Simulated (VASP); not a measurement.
Here is a VASP 6.6.1 calculation.

File INCAR:

```
SYSTEM = W2S3
PREC = Accurate
ENCUT = 500
EDIFF = 1E-6
ISMEAR = 0
SIGMA = 0.1
LREAL = .False.
LASPH = .True.
NELM = 200
ALGO = Normal
ISIF = 2
LWAVE = .False.
LCHARG = .True.
ISPIN = 2
MAGMOM = 0.23 0.23 0.03 0 0
LORBIT = 11
LMAXMIX = 4
GGA = PE
LELF = .True.
LVHAR = .True.
NBANDS = 35
GGA_COMPAT = .False.
```

Contents of KPOINTS:

```
Automatic mesh
0
Gamma
  6 6 6
  0 0 0
```

POSCAR

```
W2S3
1.0
    1.8181721071      1.0497221555      8.4281499946
   -1.8181721071      1.0497221555      8.4281499946
    0.0000000000     -2.0994443109      8.4281499946
W S
2 3
Direct
    0.4000000000      0.4000000000      0.4000000000
    0.6000000000      0.6000000000      0.6000000000
    0.0000000000      0.0000000000      0.0000000000
    0.2095000000      0.2095000000      0.2095000000
    0.7905000000      0.7905000000      0.7905000000
```

Potentials or basis: VASP PAW PBE potentials, release 64 (W_sv, S).

Run with:

```console
$ cat potpaw_PBE.64/W_sv/POTCAR potpaw_PBE.64/S/POTCAR > POTCAR
$ mpirun -np 1 vasp_std > vasp.out
```

Question: Predict the site moments.

Answer: W +0.25; S +0.01, -0.01 (each value once) μB.

Question: What does it give for the largest force?

Answer: 2.518 eV/Å.

Question: Predict the net moment.

Answer: 0.65 μB per cell.

Forces on the atoms (eV/Å):
```
W    0.000  0.000  1.172
W    0.000  0.000 -1.172
S    0.000  0.000  0.000
S    0.000  0.000  2.518
S    0.000  0.000 -2.518
```

Caveat: a moment this small can come from the mesh or the smearing; forces of over 1 eV/Å act on the atoms, so gaps and moduli don't describe the material at rest.

Timing: the PBE single point behind this (5 atoms in its input) took 27 min on one MPI rank of virtual AMD Turin. The host was shared with other jobs, which can slow a run.
